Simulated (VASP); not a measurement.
MoW14 (a cell with a defect), 15 atoms in the cell. The cell holds a defect, 15 atoms: a = 6.320 Å, b = 6.320 Å, c = 6.320 Å, α = 90.00°, β = 90.00°, γ = 90.00°. 

* Program: VASP 6.6.1
* Task: single point
* Functional: PBE
* Potentials or basis: VASP PAW PBE potentials, release 64 (W_sv, Mo_sv)
* Cutoff: 520 eV
* k mesh: 3 × 3 × 3
* Occupations: gaussian, width 0.1 eV
* Spin: no spin polarisation
* Dipole correction: no
* Further INCAR settings: LREAL = Auto; ALGO = Normal; EDIFF = 1e-06; NBANDS = 118

Potentials or basis: VASP PAW PBE potentials, release 64 (W_sv, Mo_sv).

The run is started by

```console
$ cat potpaw_PBE.64/W_sv/POTCAR potpaw_PBE.64/Mo_sv/POTCAR > POTCAR
$ mpirun -np 1 vasp_std > vasp.out
```

Hardware: 1 thread of AMD EPYC (Zen 3) (shared host).

Q: Estimate the wall time of this run.

A: Run time: 24 min on 1 thread of AMD EPYC (Zen 3), on a shared host, peak memory 0.46 GiB. Counts: scf iterations 18, k points 14.
